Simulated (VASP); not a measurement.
# Sn4O9 (a cell with a defect) in VASP: notebook, part 2 of 2

VASP 6.6.1. Earlier steps stand in the parts before.

### Step 5. Single point, PBE

File INCAR:

```
SYSTEM = Sn4O9
ALGO = Normal ; EDIFF = 1E-7
ENCUT = 520 ; GGA = PE
ISIF = 2 ; ISMEAR = 0
LASPH = .TRUE. ; LCHARG = .FALSE.
LREAL = .FALSE. ; LWAVE = .FALSE.
NBANDS = 67 ; NELM = 100
PREC = Accurate ; SIGMA = 0.02
```

File KPOINTS:

```
k-points
0
G
  3 3 3
  0 0 0
```

File POSCAR:

```
Sn4O9
1.0
    0.0000000000      4.8271903414     -3.2381522502
    0.0000000000     -4.8271903414     -3.2381522502
   -4.8271903414      0.0000000000      3.2381522502
Sn O
4 9
Direct
    0.2626185235      0.7492825731      0.5126240784
    0.7426365917      0.2493061382      0.4926379181
    0.0000360098      0.0122561619     -0.0060960927
    0.4809609903      0.4863504608     -0.0129126874
    0.5669668256      0.7492817827      0.8169505905
    0.0493721619      0.2493118643      0.7993707990
    1.0193653310      0.9051618377      0.2992363876
    0.4398603641      0.2492952662      0.1898520537
    0.5146101083      0.1820348655      0.7033660908
    0.0007771621      0.6977318628      0.6969948898
    0.4985621658      0.8008914499      0.3023491714
    0.0206118525      0.3165508768      0.3318584698
   -0.1065842640      0.5934745199      0.1135449322
```

Potentials or basis: VASP PAW PBE potentials, release 64 (Sn_d, O).

The run is started by

```console
$ cat potpaw_PBE.64/Sn_d/POTCAR potpaw_PBE.64/O/POTCAR > POTCAR
$ mpirun -np 1 vasp_std > vasp.out
```

OUTCAR:

```text
SYSTEM = Sn4O9
   EDIFF = 1E-7
   ENCUT = 520
   GGA = PE
   ISIF = 2
   ISMEAR = 0
   LASPH = .TRUE.
   LREAL = .FALSE.
   NELM = 100
   PREC = Accurate

 ion  position               nearest neighbor table
   1  0.263  0.749  0.513-  12 2.04   9 2.04   5 2.08  10 2.10  11 2.10  13 2.22   7 2.22   2 3.24
                             2 3.24   4 3.67   3 3.67   3 3.73   4 3.73
   2  0.743  0.249  0.493-   8 2.07  12 2.08   9 2.08   6 2.09  11 2.11  10 2.11   1 3.24   1 3.24
                             3 3.74   4 3.74
   3  0.000  0.012  0.994-   6 2.03   7 2.04   5 2.06   8 2.07  10 2.09  12 2.13  13 2.64   4 3.11
                             4 3.36   1 3.67   1 3.73   2 3.74
   4  0.481  0.486  0.987-   6 2.03  13 2.04   5 2.06   8 2.07  11 2.09   9 2.13   7 2.64   3 3.11
                             3 3.36   1 3.67   1 3.73   2 3.74
   5  0.567  0.749  0.817-   4 2.06   3 2.06   1 2.08
   6  0.049  0.249  0.799-   4 2.03   3 2.03   2 2.09
   7  0.019  0.905  0.299-  13 1.51   3 2.04   1 2.22   4 2.64
   8  0.440  0.249  0.190-   2 2.07   4 2.07   3 2.07
   9  0.515  0.182  0.703-   1 2.04   2 2.08   4 2.13
  10  0.001  0.698  0.697-   3 2.09   1 2.10   2 2.11
  11  0.499  0.801  0.302-   4 2.09   1 2.10   2 2.11
  12  0.021  0.317  0.332-   1 2.04   2 2.08   3 2.13
  13  0.893  0.593  0.114-   7 1.51   4 2.04   1 2.22   3 2.64

  LATTYP: Found a body centered tetragonal cell.
 ALAT       =     6.8266780490
 C/A-ratio  =     0.9486758353

  Lattice vectors:

 A1 = (   0.0000000000,   4.8271903414,  -3.2381522502)
 A2 = (   0.0000000000,  -4.8271903414,  -3.2381522502)
 A3 = (  -4.8271903414,   0.0000000000,   3.2381522502)

Analysis of symmetry for initial positions (statically):
=====================================================================
 Subroutine PRICEL returns:
 Original cell was already a primitive cell.

 Routine SETGRP: Setting up the symmetry group for a
 body centered tetragonal supercell.

 Subroutine GETGRP returns: Found  1 space group operations
 (whereof  1 operations were pure point group operations)
 out of a pool of 16 trial point group operations.

The static configuration has the point symmetry C_1 .

[... 159 lines left out ...]
 NGX is ok and might be reduce to    48

 number of electron     110.0000002 magnetization

 Free energy of the ion-electron system (eV)
  ---------------------------------------------------
  ext. energy  EPLUGINS =         0.00000000
  ---------------------------------------------------
  free energy    TOTEN  =       -76.72454718 eV

  energy without entropy =      -76.72454718  energy(sigma->0) =      -76.72454718

 E-fermi :   6.3934     XC(G=0): -11.3004

 val. band max:        6.2957930085   @ k =  -0.3333   0.3333   0.3333
 cond. band min:       6.9820808315   @ k =   0.0000   0.0000   0.0000
 fundamental gap:      0.6862878230
 Fermi energy:         6.3933688077

 k-point     1 :       0.0000    0.0000    0.0000
  band No.  band energies     occupation
      1     -15.8314      2.00000
      2     -15.0919      2.00000
      3     -14.8352      2.00000
      4     -14.6847      2.00000
      5     -14.4388      2.00000
      6     -14.4180      2.00000
[... 969 lines left out ...]
     66      16.1576      0.00000
     67      16.3789      0.00000

------------------------ aborting loop because EDIFF is reached ----------------------------------------

  FORCE on cell =-STRESS in cart. coord.  units (eV):
  Direction    XX          YY          ZZ          XY          YZ          ZX
  --------------------------------------------------------------------------------------
  -------------------------------------------------------------------------------------
  Total        7.9662654      7.9680355     12.2545283     -3.3776690      2.9748035      2.9727576
  in kB       84.5764099     84.5952029    130.1041271    -35.8601056     31.5829550     31.5612341
  external PRESSURE =      99.7585800 kB  Pullay stress =       0.0000000 kB

 VOLUME and BASIS-vectors are now :
 -----------------------------------------------------------------------------
  energy-cutoff  :      520.00
  volume of cell :      150.91
      direct lattice vectors                 reciprocal lattice vectors
     0.000000000  4.827190341 -3.238152250    -0.103579922  0.103579922 -0.154409046
     0.000000000 -4.827190341 -3.238152250    -0.103579922 -0.103579922 -0.154409046
    -4.827190341  0.000000000  3.238152250    -0.207159844  0.000000000  0.000000000

 POSITION                                       TOTAL-FORCE (eV/Angst)
 -----------------------------------------------------------------------------------
     -2.47453     -2.34922     -1.61673         0.002533     -0.003500     -0.002093
     -2.37806      2.38140     -1.61682        -0.001325      0.000957      0.000748
     -4.79776     -0.05899      3.17861         0.009345     -0.007820     -0.009398
     -4.76486     -0.02602      0.06404         0.007423     -0.008881      0.008842
     -3.94358     -0.88007     -1.61680         0.004512     -0.004528      0.000040
     -3.85872     -0.96515      1.62130         0.021641     -0.021609      0.000197
     -1.44447     -4.27591     -2.02479        -0.135830     -0.113851     -0.081489
     -0.91645      0.91989     -1.61682        -0.016851      0.016372     -0.000141
     -3.39528      1.60540      0.02176        -0.025263     -0.016162     -0.007814
     -3.36453     -3.36433     -0.00490        -0.008260     -0.011192      0.001590
     -1.45950     -1.45940     -3.22878         0.012181      0.009740     -0.000826
     -1.60194     -1.42855     -0.01718         0.015826      0.024746      0.008019
     -0.54810      1.44787     -4.44710         0.114067      0.135724      0.082324
 -----------------------------------------------------------------------------------
    total drift:                                0.000050     -0.000237     -0.000082

  FREE ENERGIE OF THE ION-ELECTRON SYSTEM (eV)
  ---------------------------------------------------
  free  energy   TOTEN  =       -76.7245471782 eV

  energy  without entropy=      -76.7245471782  energy(sigma->0) =      -76.72454718
```

Wall time 3.6 min (1 thread of Intel Xeon Platinum 8259CL at 2.50GHz (Skylake/Cascade Lake), shared host); peak memory 0.35 GiB.

Results:

- Free energy: -76.7245 eV
- Pressure: 10.0 GPa
- Largest force: 0.195 eV/Å
- Band gap on the k mesh: 0.69 eV

Forces in eV/Å, atoms in the order of the input:
```
Sn   0.003 -0.004 -0.002
Sn  -0.001  0.001  0.001
Sn   0.009 -0.008 -0.009
Sn   0.007 -0.009  0.009
O    0.005 -0.005  0.000
O    0.022 -0.022  0.000
O   -0.136 -0.114 -0.081
O   -0.017  0.016  0.000
O   -0.025 -0.016 -0.008
O   -0.008 -0.011  0.002
O    0.012  0.010 -0.001
O    0.016  0.025  0.008
O    0.114  0.136  0.082
```

Levels at points of the mesh, in eV from the valence-band top:
```tsv
k point	band 51	band 52	band 53	band 54	band 55	band 56	band 57	band 58	band 59	band 60
(0.00, 0.00, 0.00)	-1.16	-1.06	-0.86	-0.54	-0.52	0.69	4.08	4.20	4.74	5.10
```

Caveat: the k points lie up to 0.45 Å⁻¹ apart; spin-orbit coupling is left out, which moves the levels of the heavy elements.

### Step 6. The runs side by side

```csv
potentials or basis,cell,cutoff (eV),gap on the mesh (eV),pressure (GPa),largest force (eV/Å)
"VASP PAW PBE potentials, release 64 (Sn_d, O_h)","as given, atomic positions A",1000,0.63,8.7,0.42
"VASP PAW PBE potentials, release 64 (Sn_d, O)","as given, atomic positions B",520,0.34,7.3,0.63
"VASP PAW PBE potentials, release 64 (Sn_d, O)","as given, atomic positions C",520,0.62,8.7,0.46
"VASP PAW PBE potentials, release 64 (Sn_d, O)","as given, atomic positions D",520,0.69,10.0,0.20
```

Alike in all rows: task single point; level PBE; no spin polarisation; k mesh 3 × 3 × 3; smearing gaussian 0.02 eV.

Caveats: all runs use coarse meshes; spin-orbit coupling is left out, which moves the levels of the heavy elements.

Absolute energies hang on the potentials; compare differences alone.
